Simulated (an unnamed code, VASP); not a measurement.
## One calculation of TiSn2Te3, two programs

```
Ti Sn Te
1.0
     4.75004    0.00000    0.00000
    -2.37502    4.11365    0.00000
     0.00000    0.00000   10.20587
Ti Sn Te
1 2 3
Direct
  0.00000 0.00000 0.00000
  0.33333 0.66667 0.00000
  0.66667 0.33333 0.00000
  0.33333 0.66667 0.50000
  0.66667 0.33333 0.50000
  0.00000 0.00000 0.50000
```

Alike in both runs: task single point; functional PBE; k mesh 6 × 6 × 2; occupations gaussian, width 0.1 eV; no spin polarisation.

```csv
,VASP,unnamed code
version,VASP 6.6.1,unnamed code
potentials or method,"VASP PAW PBE potentials, release 64 (Ti_sv, Sn_d, Te)","scalar-relativistic, plane waves, PAW"
plane-wave cutoff (eV),520,420
valence electrons in the cell,58,88
```

VASP gave:

* gap on the k mesh at the Fermi level (eV): none
* pressure (GPa): 22.5
* traceless stress, the component that is largest in VASP (GPa): -23.32

Which values does the unnamed code return?

gap on the k mesh at the Fermi level (eV): none; pressure (GPa): 22.4; traceless stress, the component that is largest in VASP (GPa): -23.23.

A gap of «none» marks a metal or a gap that the smearing closes. VASP's potentials hold 58 valence electrons a cell and the unnamed code's 88, so a difference there can come from the potentials and not from the codes.

Spin-orbit coupling is off throughout.

Cost of the runs:

- unnamed code: 4.5 s of wall time on 1 thread of an AMD EPYC 9R45 (Zen 5), started by `dft run input.yaml --threads 1 --pin off --max-ram 2560MiB --backend cpu --events-out ev --progress --plain --runs-dir out`.

Each run was timed once on a host shared with other jobs, which can slow it. A run may also have computed things that aren't shown. The unnamed code was a development build.
